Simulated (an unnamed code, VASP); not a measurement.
# MoS2 in VASP and in the unnamed code

```
Mo S
1.0
     3.18531    0.00000    0.00000
    -1.59266    2.75856    0.00000
     0.00000    0.00000   14.73931
Mo S
2 4
Direct
  0.33333 0.66667 0.25000
  0.66667 0.33333 0.75000
  0.33333 0.66667 0.64401
  0.66667 0.33333 0.14401
  0.33333 0.66667 0.85599
  0.66667 0.33333 0.35599
```

Alike in both runs: functional PBE; k mesh 12 × 12 × 2; occupations gaussian, width 0.02 eV; no spin polarisation.

The unnamed code relaxed the structure, and its values are those at the end. VASP's run is a single point on that final structure, the one shown.

|  | VASP | unnamed code |
| --- | --- | --- |
| version | VASP 6.6.1 | unnamed code |
| potentials or method | VASP PAW PBE potentials, release 64 (Mo_sv, S) | scalar-relativistic, plane waves, PAW |
| plane-wave cutoff (eV) | 520 | 420 |
| valence electrons in the cell | 52 | 52 |

VASP gave:

* gap on the k mesh at the Fermi level (eV): 1.45
* least direct gap on the mesh (eV): 1.67
* pressure (GPa): -0.1
* rms of the force components (eV/Å): 0.003

Q: What did the unnamed code give for the same quantities?

A: gap on the k mesh at the Fermi level (eV): 1.44; least direct gap on the mesh (eV): 1.66; pressure (GPa): 0.0; rms of the force components (eV/Å): 0.002.

Cost of the runs:

|  | VASP | unnamed code |
| --- | --- | --- |
| wall time | not given | 16 s |
| run on | 1 core | 2 threads |
| processor | Intel Xeon 6975P-C (Granite Rapids) | Intel Xeon Platinum 8259CL (Skylake/Cascade Lake) |
| launch command | `mpirun -np 1 vasp_std > vasp.out` | `dft run input.yaml --threads 2 --pin off --max-ram 5120MiB --backend cpu --events-out ev --progress --plain --runs-dir out` |

Each run was timed once on a shared host, so it is rough. The unnamed code's time covers its whole relaxation, of 2 steps. The unnamed code was a development build.
